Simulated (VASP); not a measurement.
HO:

```xyz
2
Lattice="0.0000 1.9031 1.9031 1.9031 0.0000 1.9031 1.9031 1.9031 0.0000" Properties=species:S:1:pos:R:3 pbc="T T T"
O     1.9031    1.9031    1.9031
H     0.0000    0.0000    0.0000
```

Base run:

| Quantity | Value |
| --- | --- |
| Program | VASP 6.6.1 |
| Functional | PBE |
| Dispersion | D3(BJ) |
| Potentials or basis | VASP PAW PBE potentials, release 64 (O, H) |
| Cutoff | 600 eV |
| k mesh | 8 × 8 × 8 |
| Occupations | fermi-dirac, width 0.1 eV |
| Spin | no spin polarisation |

Its results: band gap on the k mesh zero (an odd number of electrons rules out a gap without spin polarisation); pressure -29.2 GPa.

Problem. The run is repeated on the same cell with these changes: dispersion from D3(BJ) to none. What comes out?

Solution. Band gap on the k mesh zero (an odd number of electrons rules out a gap without spin polarisation); pressure -26.7 GPa.

Dispersion adds attraction, which lowers the pressure at fixed volume and, as a term added to the energy, leaves the levels alone.

Caveats: the cell stands under tension; an odd number of electrons without spin polarisation forces a metal; a magnetic or distorted state may lie lower; three body term missing (at least some runs).

Wall time of the runs with 2 atoms in the input: PBE single point, 12 s; PBE+D3(BJ) single point, 13 s. They ran on one MPI rank of AMD EPYC 7R13. Launch command: `mpirun -np 1 vasp_std > vasp.out`. This isn't a like-for-like benchmark. The hosts were shared with other jobs.
